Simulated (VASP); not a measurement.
# PbS (Fm-3m) in VASP: notebook

PbS is run at these levels: PBE; tasks: single point, relaxation of cell and atoms.

Everything below comes from runs of VASP 6.6.1. Logs are shortened: lines on timing, memory, paths and dates and some standing lists are left out, and cuts for length are marked.

### 1 The cell of the first run

The structure is cubic, space group Fm-3m (No. 225). The conventional cell has a = 5.878 Å, b = 5.878 Å, c = 5.878 Å, α = 90.00°, β = 90.00°, γ = 90.00°. Pb (site symmetry m-3m) has 6 S at 2.94 Å within 3.9 Å. Within 3.9 Å of S (site symmetry m-3m) lie 6 Pb at 2.94 Å.

### 2 Single point, PBE

File INCAR:

```
ALGO = Normal ; EDIFF = 1E-6
ENCUT = 500 ; GGA = PE
GGA_COMPAT = False ; ISIF = 2
ISMEAR = -1 ; LASPH = True
LCHARG = True ; LELF = True
LREAL = False ; LVHAR = True
LWAVE = False ; NBANDS = 17
NELM = 120 ; PREC = Accurate
SIGMA = 0.01
```

File KPOINTS:

```
k-points
0
Gamma
  6 6 6
```

File POSCAR:

```
PbS
1.0
    4.1563440194      0.0000000000      0.0000000000
    2.0781720097      3.5994995077      0.0000000000
    2.0781720097      1.1998331692      3.3936406810
Pb S
1 1
Direct
    0.0000000000      0.0000000000      0.0000000000
    0.5000000000      0.5000000000      0.5000000000
```

Potentials or basis: VASP PAW PBE potentials, release 64 (Pb_d, S).

Started as:

```
$ cat potpaw_PBE.64/Pb_d/POTCAR potpaw_PBE.64/S/POTCAR > POTCAR
$ mpirun -np 1 vasp_std > vasp.out
```

OUTCAR:

```text
EDIFF = 1E-6
   ENCUT = 500
   GGA = PE
   ISIF = 2
   ISMEAR = -1
   LASPH = True
   LREAL = False
   NELM = 120
   PREC = Accurate

 ion  position               nearest neighbor table
   1  0.000  0.000  0.000-   2 2.94   2 2.94   2 2.94   2 2.94   2 2.94   2 2.94
   2  0.500  0.500  0.500-   1 2.94   1 2.94   1 2.94   1 2.94   1 2.94   1 2.94

  LATTYP: Found a face centered cubic cell.
 ALAT       =     5.8779580822

  Lattice vectors:

 A1 = (   4.1563440194,   0.0000000000,   0.0000000000)
 A2 = (   2.0781720097,   3.5994995077,   0.0000000000)
 A3 = (   2.0781720097,   1.1998331692,   3.3936406810)

Analysis of symmetry for initial positions (statically):
=====================================================================
 Subroutine PRICEL returns:
 Original cell was already a primitive cell.

 Routine SETGRP: Setting up the symmetry group for a
 face centered cubic supercell.

 Subroutine GETGRP returns: Found 48 space group operations
 (whereof 48 operations were pure point group operations)
 out of a pool of 48 trial point group operations.

The static configuration has the point symmetry O_h .

Analysis of symmetry for dynamics (positions and initial velocities):
=====================================================================
 Subroutine PRICEL returns:
 Original cell was already a primitive cell.

 Routine SETGRP: Setting up the symmetry group for a
 face centered cubic supercell.

 Subroutine GETGRP returns: Found 48 space group operations
 (whereof 48 operations were pure point group operations)
 out of a pool of 48 trial point group operations.

The dynamic configuration has the point symmetry O_h .

 Subroutine INISYM returns: Found 48 space group operations
 (whereof 48 operations are pure point group operations),
 and found     1 'primitive' translations

----------------------------------------------------------------------------------------

                                     Primitive cell

  volume of cell :      50.7714

  direct lattice vectors                    reciprocal lattice vectors
     4.156344019  0.000000000  0.000000000     0.240596061 -0.138908201 -0.098222931
     2.078172010  3.599499508  0.000000000     0.000000000  0.277816401 -0.098222931
     2.078172010  1.199833169  3.393640681     0.000000000  0.000000000  0.294668792

  length of vectors
     4.156344019  4.156344019  4.156344019     0.294668792  0.294668792  0.294668792

  position of ions in fractional coordinates (direct lattice)
     0.000000000  0.000000000  0.000000000
     0.500000000  0.500000000  0.500000000

  ion indices of the primitive-cell ions
   primitive index   ion index
                 1           1
                 2           2

----------------------------------------------------------------------------------------

 KPOINTS: k-points

Automatic generation of k-mesh.
 Grid dimensions read from file:
 generate k-points for:    6    6    6

 Generating k-lattice:

  Cartesian coordinates                     Fractional coordinates (reciprocal lattice)
     0.040099344 -0.023151367 -0.016370488     0.166666667 -0.000000000  0.000000000
     0.000000000  0.046302734 -0.016370488     0.000000000  0.166666667  0.000000000
     0.000000000  0.000000000  0.049111465     0.000000000  0.000000000  0.166666667

  Length of vectors
     0.049111465  0.049111465  0.049111465

  Shift w.r.t. Gamma in fractional coordinates (k-lattice)
     0.000000000  0.000000000  0.000000000

 Subroutine IBZKPT returns following result:
 ===========================================

 Found     16 irreducible k-points:

 Following reciprocal coordinates:
            Coordinates               Weight
  0.000000  0.000000  0.000000      1.000000
  0.166667 -0.000000 -0.000000      8.000000
  0.333333 -0.000000  0.000000      8.000000
  0.500000 -0.000000  0.000000      4.000000
  0.166667  0.166667  0.000000      6.000000
  0.333333  0.166667  0.000000     24.000000
[... 8 lines left out ...]
 -0.333333  0.333333  0.166667     24.000000
 -0.333333  0.500000  0.166667     12.000000
   k-points           NKPTS =     16   k-points in BZ     NKDIM =     16   number of bands    NBANDS=     17
   number of dos      NEDOS =    301   number of ions     NIONS =      2
   total plane-waves  NPLWV =  27000
   dimension x,y,z NGX =    30 NGY =   30 NGZ =   30
   dimension x,y,z NGXF=    60 NGYF=   60 NGZF=   60
   ions per type =               1   1
   NGX,Y,Z   is equivalent  to a cutoff of  12.00, 12.00, 12.00 a.u.
   NGXF,Y,Z  is equivalent  to a cutoff of  24.00, 24.00, 24.00 a.u.
 SYSTEM =  unknown system
   PREC   = accura    normal or accurate (medium, high low for compatibility)
   ISTART =      0    job   : 0-new  1-cont  2-samecut
   ICHARG =      2    charge: 1-file 2-atom 10-const
   ISPIN  =      1    spin polarized calculation?
   LNONCOLLINEAR =      F non collinear calculations
   LSORBIT =      F    spin-orbit coupling
   LASPH  =      T    aspherical Exc in radial PAW
   ENCUT  =  500.0 eV  36.75 Ry    6.06 a.u.   7.58  7.58  7.58*2*pi/ulx,y,z
   NELM   =    120;   NELMIN=  2; NELMDL= -5     # of ELM steps
   EDIFF  = 0.1E-05   stopping-criterion for ELM
   LREAL  =      F    real-space projection
   EDIFFG = 0.1E-04   stopping-criterion for IOM
   NSW    =      0    number of steps for IOM
   IBRION =     -1    ionic relax: 0-MD 1-quasi-New 2-CG
   NFREE  =      0    steps in history (QN), initial steepest desc. (CG)
   ISIF   =      2    stress and relaxation
   ISYM   =      2    0-nonsym 1-usesym 2-fastsym
   POTIM  = 0.5000    time-step for ionic-motion
   TEBEG  =    0.0;   TEEND  =   0.0 temperature during run
   PSTRESS=    0.0 pullay stress
   NELECT =      20.0000    total number of electrons
   NUPDOWN=      -1.0000    fix difference up-down
   EMIN   =  10.00;   EMAX   =-10.00  energy-range for DOS
   EFERMI =   0.00;   METHOD = LEGACY
   ISMEAR =    -1;   SIGMA  =   0.01  broadening in eV -4-tet -1-fermi 0-gaus
   EFERMI_NEDOS =   21; number of points for ismear=-14 and -15
   IALGO  =     38    algorithm
   IMIX   =      4    mixing-type and parameters
     AMIX     =   0.40;   BMIX     =  1.00
     AMIX_MAG =   1.60;   BMIX_MAG =  1.00
  volume/ion in A,a.u.               =      25.39       171.31
  Fermi-wavevector in a.u.,A,eV,Ry     =   1.200084  2.267830 19.595135  1.440202
  Thomas-Fermi vector in A             =   2.335930
   LORBIT       =      0    0 simple, 1 ext, 2 COOP (PROOUT), +10 PAW based schemes
   GGA     = PE    functional components
   LHFCALC =     F    Hartree Fock is set to
   AEXX    =    0.0000 exact exchange contribution
   IVDW    =     0    specifies the selected vdW correction
   LEPSILON=     F    determine dielectric tensor
   LRPA    =     F    only Hartree local field effects (RPA)
 non-spin polarized calculation
  energy-cutoff  :      500.00
  volume of cell :       50.77
 maximum number of plane-waves:      1308
   NGX = 15   NGY = 15   NGZ = 15

 number of electron      20.0000002 magnetization

 Free energy of the ion-electron system (eV)
  ---------------------------------------------------
  ext. energy  EPLUGINS =         0.00000000
  ---------------------------------------------------
  free energy    TOTEN  =        -8.73059428 eV

  energy without entropy =       -8.73059425  energy(sigma->0) =       -8.73059426

 E-fermi :   6.3484     XC(G=0):  -9.8120

 val. band max:        6.2180600403   @ k =   0.5000  -0.0000   0.0000
 cond. band min:       6.4787850428   @ k =   0.5000  -0.0000   0.0000
 fundamental gap:      0.2607250025
 Fermi energy:         6.3484188638

 k-point     1 :       0.0000    0.0000    0.0000
  band No.  band energies     occupation
      1     -10.6839      2.00000
      2     -10.6839      2.00000
      3     -10.6839      2.00000
      4     -10.6683      2.00000
      5     -10.6683      2.00000
      6      -7.6647      2.00000
[... 9 lines left out ...]
     16      12.8440      0.00000
     17      14.7598      0.00000

 k-point     2 :       0.1667   -0.0000   -0.0000
  band No.  band energies     occupation
      1     -10.6829      2.00000
      2     -10.6825      2.00000
      3     -10.6825      2.00000
      4     -10.6659      2.00000
      5     -10.6659      2.00000
      6      -7.4208      2.00000
[... 9 lines left out ...]
     16      13.4662      0.00000
     17      16.6988      0.00000

 k-point     3 :       0.3333   -0.0000    0.0000
  band No.  band energies     occupation
      1     -10.6977      2.00000
      2     -10.6977      2.00000
      3     -10.6815      2.00000
      4     -10.6426      2.00000
      5     -10.6426      2.00000
      6      -6.7984      2.00000
[... 9 lines left out ...]
     16      14.8828      0.00000
     17      18.5882      0.00000

 k-point     4 :       0.5000   -0.0000    0.0000
  band No.  band energies     occupation
      1     -10.7061      2.00000
      2     -10.7061      2.00000
      3     -10.6813      2.00000
      4     -10.6301      2.00000
      5     -10.6301      2.00000
      6      -6.3556      2.00000
[... 9 lines left out ...]
     16      16.2590      0.00000
     17      16.7886      0.00000
[... 183 lines left out ...]
      1     -10.7599      2.00000
      2     -10.6853      2.00000
      3     -10.6740      2.00000
      4     -10.6394      2.00000
      5     -10.6346      2.00000
      6      -6.2954      2.00000
[... 9 lines left out ...]
     16      16.8297      0.00000
     17      17.2000      0.00000

 k-point    15 :      -0.3333    0.3333    0.1667
  band No.  band energies     occupation
      1     -10.7725      2.00000
      2     -10.6797      2.00000
      3     -10.6624      2.00000
      4     -10.6596      2.00000
      5     -10.6243      2.00000
      6      -5.9742      2.00000
[... 9 lines left out ...]
     16      17.5764      0.00000
     17      18.0214      0.00000

 k-point    16 :      -0.3333    0.5000    0.1667
  band No.  band energies     occupation
      1     -10.8112      2.00000
      2     -10.6897      2.00000
      3     -10.6586      2.00000
      4     -10.6414      2.00000
      5     -10.6162      2.00000
      6      -5.8456      2.00000
[... 9 lines left out ...]
     16      18.1063      0.00000
     17      18.4144      0.00000

------------------------ aborting loop because EDIFF is reached ----------------------------------------

  FORCE on cell =-STRESS in cart. coord.  units (eV):
  Direction    XX          YY          ZZ          XY          YZ          ZX
  --------------------------------------------------------------------------------------
  -------------------------------------------------------------------------------------
  Total        1.2396035      1.2396035      1.2396035     -0.0000000     -0.0000000      0.0000000
  in kB       39.1177529     39.1177529     39.1177529     -0.0000000     -0.0000000      0.0000000
  external PRESSURE =      39.1177529 kB  Pullay stress =       0.0000000 kB

 VOLUME and BASIS-vectors are now :
 -----------------------------------------------------------------------------
  energy-cutoff  :      500.00
  volume of cell :       50.77
      direct lattice vectors                 reciprocal lattice vectors
     4.156344019  0.000000000  0.000000000     0.240596061 -0.138908201 -0.098222931
     2.078172010  3.599499508  0.000000000     0.000000000  0.277816401 -0.098222931
     2.078172010  1.199833169  3.393640681     0.000000000  0.000000000  0.294668792

 POSITION                                       TOTAL-FORCE (eV/Angst)
 -----------------------------------------------------------------------------------
      0.00000      0.00000      0.00000        -0.000000      0.000000      0.000000
      4.15634      2.39967      1.69682         0.000000     -0.000000      0.000000
 -----------------------------------------------------------------------------------
    total drift:                                0.000000     -0.000000     -0.000000

  FREE ENERGIE OF THE ION-ELECTRON SYSTEM (eV)
  ---------------------------------------------------
  free  energy   TOTEN  =        -8.7305942754 eV

  energy  without entropy=       -8.7305942527  energy(sigma->0) =       -8.73059426
```

It took 18 s on 1 thread of Intel Xeon 8259CL, shared host; peak memory 0.17 GiB.

Results:

```yaml
Free_energy: -8.7306 eV
Pressure: 3.9 GPa
Band_gap_on_the_k_mesh: 0.26 eV
```

Caveat: the cell stands under pressure; spin-orbit coupling is left out, which moves the levels of the heavy elements. A k mesh can miss the band edges.

### 3 Single point, PBE

This run uses another cell than the first one, of 27.11 Å³/atom.

File INCAR:

```
ALGO = Normal
EDIFF = 1E-6
ENCUT = 500
GGA = PE
GGA_COMPAT = F
ISIF = 2
ISMEAR = -1
LASPH = T
LCHARG = T
LELF = T
LREAL = F
LVHAR = T
LWAVE = F
NBANDS = 17
NELM = 120
PREC = Accurate
SIGMA = 0.01
```

KPOINTS is that of step 2.

File POSCAR:

```
PbS
1.0
    4.2482191102      0.0000000000      0.0000000000
    2.1241095551      3.6790656703      0.0000000000
    2.1241095551      1.2263552234      3.4686563785
Pb S
1 1
Direct
    0.0000000000      0.0000000000      0.0000000000
    0.5000000000      0.5000000000      0.5000000000
```

Potentials or basis: VASP PAW PBE potentials, release 64 (Pb_d, S).

Started as:

```
$ cat potpaw_PBE.64/Pb_d/POTCAR potpaw_PBE.64/S/POTCAR > POTCAR
$ mpirun -np 1 vasp_std > vasp.out
```

It took 13 s on 1 thread of Intel Xeon 8259CL, shared host; peak memory 0.17 GiB.

Results (log left out):

```yaml
Free_energy: -8.7711 eV
Pressure: -0.1 GPa
Band_gap_on_the_k_mesh: 0.50 eV
```

Levels at points of the mesh, in eV from the valence-band top:
```tsv
k point	band 7	band 8	band 9	band 10	band 11	band 12	band 13	band 14
(0.00, 0.00, 0.00)	-6.07	-1.95	-1.95	-1.95	5.14	5.14	5.14	6.87
(0.50, 0.00, 0.00)	-8.59	-1.58	-1.58	0.00	0.50	2.08	2.08	8.65
(0.50, 0.50, 0.00)	-7.11	-4.83	-3.16	-3.16	4.07	5.48	5.58	5.58
```

Caveat: spin-orbit coupling is left out, which moves the levels of the heavy elements.

(Continued in part 2 of 2.)
